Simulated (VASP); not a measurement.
# Al14GaO24 (a cell with a defect) in VASP: single point with PBE+D3(BJ)

Aim: the single point of Al14GaO24 (a cell with a defect) with PBE+D3(BJ).

Program: VASP 6.6.1. These are calculated values, not measurements. Logs are shortened: lines on timing, memory, paths and dates and some standing lists are left out, and cuts for length are marked.

## 1. The cell of the first run

The cell holds a defect, 39 atoms: a = 6.992 Å, b = 6.992 Å, c = 6.992 Å, α = 85.68°, β = 85.68°, γ = 85.68°.

## 2. Single point, PBE+D3(BJ), collinear spin

File INCAR:

```
SYSTEM = Al14GaO24
ALGO = Normal
EDIFF = 1E-7
ENCUT = 520
GGA = PE
ISIF = 2
ISMEAR = -1
ISPIN = 2
IVDW = 12
LASPH = .TRUE.
LCHARG = .TRUE.
LELF = .TRUE.
LORBIT = 11
LREAL = Auto
LVHAR = .TRUE.
LWAVE = .FALSE.
MAGMOM = 1 0 0 0 0 0 0 0 0 0 0 0 0 0 0 0 0 0 0 0 0 0 0 0 0 0 0 0 0 0 0 0 0 0 0 0 0 0 0
NBANDS = 128
NELECT = 201.0
NELM = 150
PREC = Accurate
SIGMA = 0.05
```

File KPOINTS:

```
k-points
0
G
  2 2 2
  0 0 0
```

File POSCAR:

```
Al14GaO24
1.0
   -4.7539998444     -2.7447230899      4.3300000000
    4.7539998444     -2.7447230899      4.3300000000
    0.0000000000      5.4894461797      4.3300000000
Ga Al O
1 14 24
Direct
    0.3360555465      0.3360555465      0.3360555465
    0.6455163566      0.6455163566      0.6455163566
    0.8514207266      0.8514207266      0.8514207266
    0.8527530668      0.8549187654      0.3522626542
    0.6474662589      0.6479243452      0.1521100304
    0.1454228573      0.1487781916      0.6544997032
    0.3429612934      0.3416446261      0.8650985932
    0.8549187654      0.3522626542      0.8527530668
    0.6479243452      0.1521100304      0.6474662589
    0.1487781916      0.6544997032      0.1454228573
    0.3416446261      0.8650985932      0.3429612934
    0.3522626542      0.8527530668      0.8549187654
    0.1521100304      0.6474662589      0.6479243452
    0.6544997032      0.1454228573      0.1487781916
    0.8650985932      0.3429612934      0.3416446261
    0.5955681217      0.4029031288      0.7506882622
    0.7506882622      0.5955681217      0.4029031288
    0.4029031288      0.7506882622      0.5955681217
    0.4045401195      0.6005751664      0.2485914164
    0.2485914164      0.4045401195      0.6005751664
    0.6005751664      0.2485914164      0.4045401195
    0.0962195650      0.9010858855      0.7539247266
    0.2502695622      0.0896872697      0.4254100107
    0.9016202024      0.2500435127      0.5940194521
    0.8885844205      0.0955164483      0.2573236644
    0.7481275688      0.9029323909      0.5984636234
    0.0946630090      0.7552168318      0.4074726256
    0.0896872697      0.4254100107      0.2502695622
    0.2500435127      0.5940194521      0.9016202024
    0.9010858855      0.7539247266      0.0962195650
    0.9029323909      0.5984636234      0.7481275688
    0.7552168318      0.4074726256      0.0946630090
    0.0955164483      0.2573236644      0.8885844205
    0.5940194521      0.9016202024      0.2500435127
    0.7539247266      0.0962195650      0.9010858855
    0.4254100107      0.2502695622      0.0896872697
    0.4074726256      0.0946630090      0.7552168318
    0.2573236644      0.8885844205      0.0955164483
    0.5984636234      0.7481275688      0.9029323909
```

Potentials or basis: VASP PAW PBE potentials, release 64 (Ga_d, Al, O).

The run is started by

```bash
$ cat potpaw_PBE.64/Ga_d/POTCAR potpaw_PBE.64/Al/POTCAR potpaw_PBE.64/O/POTCAR > POTCAR
$ mpirun -np 1 vasp_std > vasp.out
```

OUTCAR:

```text
SYSTEM = Al14GaO24
   EDIFF = 1E-7
   ENCUT = 520
   GGA = PE
   ISIF = 2
   ISMEAR = -1
   ISPIN = 2
   IVDW = 12
   LASPH = .TRUE.
   LORBIT = 11
   LREAL = Auto
   NELECT = 201.0
   NELM = 150
   PREC = Accurate
 IVDW          = 12

 ion  position               nearest neighbor table
   1  0.336  0.336  0.336-  36 1.91  23 1.91  28 1.91  20 1.99  19 1.99  21 1.99   6 2.80  10 2.80
                            14 2.80
   2  0.646  0.646  0.646-  17 1.84  16 1.84  18 1.84  39 1.98  26 1.98  31 1.98   3 2.67   4 2.80
                            12 2.80   8 2.80   7 3.32  15 3.32  11 3.32
   3  0.851  0.851  0.851-  30 1.84  22 1.84  35 1.84  26 1.96  39 1.96  31 1.96   2 2.67   5 2.81
                             9 2.81  13 2.81  14 3.20  10 3.20   6 3.20
   4  0.853  0.855  0.352-  25 1.79  27 1.84  26 1.86  30 1.97  34 1.99  17 2.00   5 2.65  14 2.74
                            10 2.78   2 2.80   9 3.22  13 3.24
   5  0.647  0.648  0.152-  19 1.82  32 1.85  39 1.87  17 1.95  34 1.95  30 1.97   4 2.65   3 2.81
                            15 2.83  11 2.84  12 3.22   8 3.24
   6  0.145  0.149  0.654-  23 1.78  33 1.85  24 1.86  22 1.86  20 1.98  37 2.01   7 2.60   8 2.74
                            12 2.78   1 2.80   3 3.20  15 3.20  11 3.22
   7  0.343  0.342  0.865-  36 1.77  33 1.86  29 1.86  16 1.95  37 1.95  20 2.02   6 2.60   9 2.83
                            13 2.84  10 3.20  14 3.22   2 3.32
   8  0.855  0.352  0.853-  33 1.79  32 1.84  31 1.86  35 1.97  24 1.99  16 2.00   9 2.65   6 2.74
                            14 2.78   2 2.80  13 3.22   5 3.24
   9  0.648  0.152  0.647-  21 1.82  37 1.85  26 1.87  16 1.95  24 1.95  35 1.97   8 2.65   3 2.81
[... 23 lines left out ...]
  26  0.748  0.903  0.598-   4 1.86   9 1.87   3 1.96   2 1.98
  27  0.095  0.755  0.407-   4 1.84  13 1.85  11 1.95  10 2.01
  28  0.090  0.425  0.250-  15 1.77  10 1.78   1 1.91
  29  0.250  0.594  0.902-  10 1.86   7 1.86  13 1.95  12 1.99
  30  0.901  0.754  0.096-   3 1.84  10 1.86   4 1.97   5 1.97
  31  0.903  0.598  0.748-   8 1.86  13 1.87   3 1.96   2 1.98
  32  0.755  0.407  0.095-   8 1.84   5 1.85  15 1.95  14 2.01
  33  0.096  0.257  0.889-   8 1.79   6 1.85   7 1.86
  34  0.594  0.902  0.250-  14 1.86  11 1.86   5 1.95   4 1.99
  35  0.754  0.096  0.901-   3 1.84  14 1.86   8 1.97   9 1.97
  36  0.425  0.250  0.090-   7 1.77  14 1.78   1 1.91
  37  0.407  0.095  0.755-  12 1.84   9 1.85   7 1.95   6 2.01
  38  0.257  0.889  0.096-  12 1.79  10 1.85  11 1.86
  39  0.598  0.748  0.903-  12 1.86   5 1.87   3 1.96   2 1.98

  LATTYP: Found a trigonal (rhomboedric) cell.
 ALAT       =     6.9916320956
 COS(alpha) =     0.0753205898

  Lattice vectors:

 A1 = (  -4.7539998444,  -2.7447230899,   4.3300000000)
 A2 = (   4.7539998444,  -2.7447230899,   4.3300000000)
 A3 = (   0.0000000000,   5.4894461797,   4.3300000000)

Analysis of symmetry for initial positions (statically):
=====================================================================
 Subroutine PRICEL returns:
 Original cell was already a primitive cell.

 Routine SETGRP: Setting up the symmetry group for a
 trigonal (rhombohedral) supercell.

 Subroutine GETGRP returns: Found  3 space group operations
 (whereof  3 operations were pure point group operations)
 out of a pool of 12 trial point group operations.

The static configuration has the point symmetry C_3 .

Analysis of symmetry for dynamics (positions and initial velocities):
=====================================================================
 Subroutine PRICEL returns:
 Original cell was already a primitive cell.

 Routine SETGRP: Setting up the symmetry group for a
 trigonal (rhombohedral) supercell.

 Subroutine GETGRP returns: Found  3 space group operations
 (whereof  3 operations were pure point group operations)
 out of a pool of 12 trial point group operations.

The dynamic configuration has the point symmetry C_3 .

Analysis of structural, dynamic, and magnetic symmetry:
=====================================================================
 Subroutine PRICEL returns:
 Original cell was already a primitive cell.

 Routine SETGRP: Setting up the symmetry group for a
 trigonal (rhombohedral) supercell.

 Subroutine GETGRP returns: Found  3 space group operations
 (whereof  3 operations were pure point group operations)
 out of a pool of 12 trial point group operations.
[... 140 lines left out ...]
   dimension x,y,z NGXF=   108 NGYF=  108 NGZF=  108
   ions per type =               1  14  24
   NGX,Y,Z   is equivalent  to a cutoff of  12.84, 12.84, 12.84 a.u.
   NGXF,Y,Z  is equivalent  to a cutoff of  25.68, 25.68, 25.68 a.u.
 SYSTEM =  Al14GaO24
   PREC   = accura    normal or accurate (medium, high low for compatibility)
   ISTART =      0    job   : 0-new  1-cont  2-samecut
   ICHARG =      2    charge: 1-file 2-atom 10-const
   ISPIN  =      2    spin polarized calculation?
   LNONCOLLINEAR =      F non collinear calculations
   LSORBIT =      F    spin-orbit coupling
   LASPH  =      T    aspherical Exc in radial PAW
   ENCUT  =  520.0 eV  38.22 Ry    6.18 a.u.  13.00 13.00 13.00*2*pi/ulx,y,z
   NELM   =    150;   NELMIN=  2; NELMDL= -5     # of ELM steps
   EDIFF  = 0.1E-06   stopping-criterion for ELM
   LREAL  =      T    real-space projection
   EDIFFG = 0.1E-05   stopping-criterion for IOM
   NSW    =      0    number of steps for IOM
   IBRION =     -1    ionic relax: 0-MD 1-quasi-New 2-CG
   NFREE  =      0    steps in history (QN), initial steepest desc. (CG)
   ISIF   =      2    stress and relaxation
   ISYM   =      2    0-nonsym 1-usesym 2-fastsym
   POTIM  = 0.5000    time-step for ionic-motion
   TEBEG  =    0.0;   TEEND  =   0.0 temperature during run
   PSTRESS=    0.0 pullay stress
   NELECT =     201.0000    total number of electrons
   NUPDOWN=      -1.0000    fix difference up-down
   EMIN   =  10.00;   EMAX   =-10.00  energy-range for DOS
   EFERMI =   0.00;   METHOD = LEGACY
   ISMEAR =    -1;   SIGMA  =   0.05  broadening in eV -4-tet -1-fermi 0-gaus
   EFERMI_NEDOS =   21; number of points for ismear=-14 and -15
   IALGO  =     38    algorithm
   IMIX   =      4    mixing-type and parameters
     AMIX     =   0.40;   BMIX     =  1.00
     AMIX_MAG =   1.60;   BMIX_MAG =  1.00
  volume/ion in A,a.u.               =       8.69        58.66
  Fermi-wavevector in a.u.,A,eV,Ry     =   1.375333  2.599003 25.735980  1.891541
  Thomas-Fermi vector in A             =   2.500678
   LORBIT       =     11    0 simple, 1 ext, 2 COOP (PROOUT), +10 PAW based schemes
   GGA     = PE    functional components
   LHFCALC =     F    Hartree Fock is set to
   AEXX    =    0.0000 exact exchange contribution
   IVDW    =    12    specifies the selected vdW correction
   LEPSILON=     F    determine dielectric tensor
   LRPA    =     F    only Hartree local field effects (RPA)
 spin polarized calculation
  energy-cutoff  :      520.00
  volume of cell :      339.00
 maximum number of plane-waves:      9142
 NGX is ok and might be reduce to    54
   NGX = 25   NGY = 25   NGZ = 25

 number of electron     201.0000006 magnetization       0.9769187

 Free energy of the ion-electron system (eV)
  ---------------------------------------------------
  ext. energy  EPLUGINS =         0.00000000
  ---------------------------------------------------
  free energy    TOTEN  =      -267.31878273 eV

  energy without entropy =     -267.26704662  energy(sigma->0) =     -267.29291468

 E-fermi :   6.2303     XC(G=0): -11.6554

 val. band max:        6.1357387579   @ k =   0.0000   0.0000   0.0000
 cond. band min:       6.2568945778   @ k =   0.5000   0.5000   0.5000
 fundamental gap:      0.1211558199
 Fermi energy:         6.2303068708

 spin component 1

 k-point     1 :       0.0000    0.0000    0.0000
  band No.  band energies     occupation
      1     -13.7636      1.00000
      2     -12.6410      1.00000
      3     -12.6410      1.00000
      4     -12.4261      1.00000
      5     -11.9836      1.00000
      6     -11.9836      1.00000
[... 449 lines left out ...]
    111      15.3178      0.00000
    112      15.3178      0.00000
 Fermi energy:         6.2303068708

 spin component 2

 k-point     1 :       0.0000    0.0000    0.0000
  band No.  band energies     occupation
      1     -13.7333      1.00000
      2     -12.5997      1.00000
      3     -12.5997      1.00000
      4     -12.3820      1.00000
      5     -11.9646      1.00000
      6     -11.9646      1.00000
[... 449 lines left out ...]
    111      15.3340      0.00000
    112      15.3340      0.00000
 [bands above 112 left out]

------------------------ aborting loop because EDIFF is reached ----------------------------------------

 Edisp (eV)   -8.74922

 E8    (eV) :    -3.2850

  FORCE on cell =-STRESS in cart. coord.  units (eV):
  Direction    XX          YY          ZZ          XY          YZ          ZX
  --------------------------------------------------------------------------------------
  -------------------------------------------------------------------------------------
  Total      36.93886    36.93886    40.04332    -0.00000    -0.00000     0.00000
  in kB     174.58111   174.58111   189.25347    -0.00000    -0.00000     0.00000
  external pressure =      179.47 kB  Pullay stress =        0.00 kB

 VOLUME and BASIS-vectors are now :
 -----------------------------------------------------------------------------
  energy-cutoff  :      520.00
  volume of cell :      339.00
      direct lattice vectors                 reciprocal lattice vectors
    -4.753999844 -2.744723090  4.330000000    -0.105174593 -0.060722580  0.076982294
     4.753999844 -2.744723090  4.330000000     0.105174593 -0.060722580  0.076982294
     0.000000000  5.489446180  4.330000000     0.000000000  0.121445159  0.076982294

 POSITION                                       TOTAL-FORCE (eV/Angst)
 -----------------------------------------------------------------------------------
      0.00000     -0.00000      4.36536        -0.000000      0.000000     -0.082453
      0.00000     -0.00000      8.38526        -0.000000      0.000000     -0.019300
      0.00000     -0.00000     11.05996        -0.000000      0.000000     -0.003462
      0.01030     -2.75336      8.91952        -0.070173      0.061312     -0.024116
      0.00218     -2.72049      6.26768        -0.026717      0.001574     -0.007594
      0.01595      2.78534      4.10787        -0.062106     -0.064549     -0.076980
[... 31 lines left out ...]
      3.00101     -2.62087      5.37537         0.011366     -0.004675      0.017728
      0.71150      1.26058      9.74044         0.014683      0.018559     -0.003456
 -----------------------------------------------------------------------------------
    total drift:                                0.000001      0.000001      0.019865

  FREE ENERGIE OF THE ION-ELECTRON SYSTEM (eV)
  ---------------------------------------------------
  free  energy   TOTEN  =      -276.0679977720 eV

  energy  without entropy=     -276.0162616580  energy(sigma->0) =     -276.04212972

 total charge

# of ion       s       p       d       tot
------------------------------------------
    1        0.680   0.823  10.327  11.830
    2        0.319   0.412   0.000   0.731
    3        0.320   0.420   0.000   0.740
    4        0.322   0.421   0.000   0.743
    5        0.319   0.418   0.000   0.737
    6        0.330   0.439   0.000   0.768
[... 31 lines left out ...]
   38        1.562   3.606   0.000   5.167
   39        1.550   3.655   0.000   5.204
--------------------------------------------------
tot         42.456  94.174  10.327 146.957

 magnetization (x)

# of ion       s       p       d       tot
------------------------------------------
    1       -0.003  -0.003   0.011   0.005
    2       -0.000  -0.000   0.000  -0.000
    3       -0.000  -0.000   0.000  -0.000
    4       -0.000  -0.001   0.000  -0.001
    5       -0.000  -0.000   0.000  -0.001
    6       -0.001  -0.001   0.000  -0.001
[... 31 lines left out ...]
   38        0.003   0.147   0.000   0.150
   39        0.000   0.004   0.000   0.004
--------------------------------------------------
tot          0.003   0.819   0.011   0.833
```

Wall time 14 min (1 thread of Oxide Virtual Turin-like, shared host); peak memory 0.59 GiB.

What came out:

| Property | Result |
| --- | --- |
| Free energy | -276.0680 eV |
| Largest force | 0.118 eV/Å |
| Net moment | 0.98 μB per cell |
| Site moments | Ga +0.01; Al -0.00; O +0.00, +0.07, +0.01, +0.04, +0.15 (each value once) μB |
| Valence electrons inside the program's atomic spheres | Ga 11.83; Al 0.73, 0.74, 0.77 (each value once); O 5.19, 5.16, 5.21, 5.17, 5.20 (each value once) |
| Dispersion energy per atom | -0.224 eV |

Forces in eV/Å, atoms in the order of the input:
```
Ga   0.000  0.000 -0.082
Al   0.000  0.000 -0.019
Al   0.000  0.000 -0.003
Al  -0.070  0.061 -0.024
Al  -0.027  0.002 -0.008
Al  -0.062 -0.065 -0.077
Al  -0.062  0.009  0.078
Al   0.088  0.030 -0.024
Al   0.015  0.022 -0.008
Al  -0.025  0.086 -0.077
Al   0.039  0.049  0.078
Al  -0.018 -0.091 -0.024
Al   0.012 -0.024 -0.008
Al   0.087 -0.022 -0.077
Al   0.023 -0.058  0.078
O    0.009 -0.007 -0.003
O    0.002  0.011 -0.003
O   -0.011 -0.004 -0.003
O    0.069 -0.060  0.044
O    0.017  0.090  0.044
O   -0.087 -0.030  0.044
O    0.018  0.017  0.026
O   -0.026  0.024 -0.023
O   -0.005  0.004  0.006
O   -0.010 -0.008  0.018
O    0.009 -0.022 -0.003
O    0.019 -0.018  0.001
O    0.034  0.011 -0.023
O    0.006  0.002  0.006
O    0.005 -0.024  0.026
O   -0.023  0.003 -0.003
O   -0.024 -0.007  0.001
O   -0.002  0.012  0.018
O   -0.001 -0.006  0.006
O   -0.024  0.008  0.026
O   -0.008 -0.035 -0.023
O    0.006  0.025  0.001
O    0.011 -0.005  0.018
O    0.015  0.019 -0.003
```

Caveat: the k points lie up to 0.45 Å⁻¹ apart; the cell carries a net charge on a neutralising background, which shifts energy and pressure; the cell is charged against a uniform background, so pressure and absolute levels hang on convention.
